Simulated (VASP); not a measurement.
Crystal: CuAs.

```
Cu As
1.0
     3.82971    0.00000    0.00000
    -1.91485    3.31662    0.00000
     0.00000    0.00000    4.96003
Cu As
2 2
Cartesian
  0.0000 0.0000 2.4800
  0.0000 0.0000 0.0000
  1.9149 1.1055 3.7200
  0.0000 2.2111 1.2400
```

```yaml
Program: VASP 6.6.1
Task: relaxation of cell and atoms
Functional: LDA
Potentials_or_basis: VASP PAW LDA potentials, release 64 (Cu, As)
Cutoff: 600 eV
k_mesh: 12 × 12 × 8
Occupations: gaussian, width 0.1 eV
Spin: no spin polarisation
```

At the start: pressure -5.1 GPa; volume 15.75 Å³/atom.

**Question.** How do energy, volume and symmetry change on relaxing?

**Answer.** Over 9 steps the energy falls by 10.9 meV/atom and the volume is 15.09 Å³/atom (-4.2 %); space group P6_3/mmc (No. 194, to 0.1 Å) before and after.

The path:
```
step  energy change (eV)  largest force (eV/Å)  pressure (GPa)  volume (Å³)
   1              0.0000                0.0000           -5.05        63.00
   2             -0.0215                0.0000            4.11        58.58
   3             -0.0432                0.0000            0.09        60.36
   4             -0.0432                0.0000           -0.12        60.41
   5             -0.0434                0.0000           -0.08        60.42
   6             -0.0435                0.0000           -0.09        60.42
   7             -0.0435                0.0000           -0.28        60.42
   8             -0.0434                0.0000            0.27        60.21
   9             -0.0436                0.0000            0.00        60.36
```

Final structure:
```xyz
4
Lattice="3.7850 0.0000 0.0000 -1.8925 3.2779 0.0000 0.0000 0.0000 4.8648" Properties=species:S:1:pos:R:3 pbc="T T T"
Cu    0.0000    0.0000    2.4324
Cu    0.0000    0.0000    0.0000
As    1.8925    1.0926    3.6486
As    0.0000    2.1853    1.2162
```

Run time: the LDA cell relaxation behind this (4 atoms in its input) took 5.1 min (wall time) on one MPI rank of Intel Xeon 6975P-C (Granite Rapids). The command was `mpirun -np 1 vasp_std > vasp.out`. The host was shared with other jobs.
